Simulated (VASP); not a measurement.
InSe: single point with LDA

System: InSe, a slab with vacuum.

```xyz
8
Lattice="3.9733 0.0000 0.0000 -1.9866 3.4410 0.0000 0.0000 0.0000 28.4083" Properties=species:S:1:pos:R:3 pbc="T T T"
Se    0.0000    0.0000    7.5000
Se    0.0000    0.0000   12.7765
Se    1.9866    1.1470   15.6318
Se    1.9866    1.1470   20.9083
In    1.9866    1.1470    8.7663
In    1.9866    1.1470   11.5085
In    0.0000    2.2940   16.8981
In    0.0000    2.2940   19.6403
```

| Quantity | Value |
| --- | --- |
| Program | VASP 6.6.1 |
| Task | single point |
| Functional | LDA |
| Potentials or basis | VASP PAW LDA potentials, release 64 (Se, In_d) |
| Cutoff | 520 eV |
| k mesh | 9 × 9 × 1 |
| Occupations | gaussian, width 0.05 eV |
| Spin | no spin polarisation |

- Largest force: 0.031 eV/Å
- Band gap on the k mesh: 0.97 eV (least direct gap 1.07 eV)

Forces on the atoms (eV/Å):
```
Se   0.000  0.000 -0.006
Se   0.000  0.000  0.027
Se   0.000  0.000 -0.031
Se   0.000  0.000 -0.006
In   0.000  0.000 -0.001
In   0.000  0.000 -0.023
In   0.000  0.000  0.027
In   0.000  0.000  0.012
```

Levels at points of the mesh, in eV from the valence-band top:
```tsv
k point	band 35	band 36	band 37	band 38	band 39	band 40	band 41	band 42
(0.00, 0.00, 0.00)	-0.84	-0.76	-0.76	-0.10	0.97	1.74	2.37	2.44
```

It took 8.9 min on 1 thread of Intel(R) Xeon(R) Processor (Emerald Rapids), on a shared host, peak memory 0.44 GiB.

Caveat: spin-orbit coupling is left out, which moves the levels of the heavy elements.
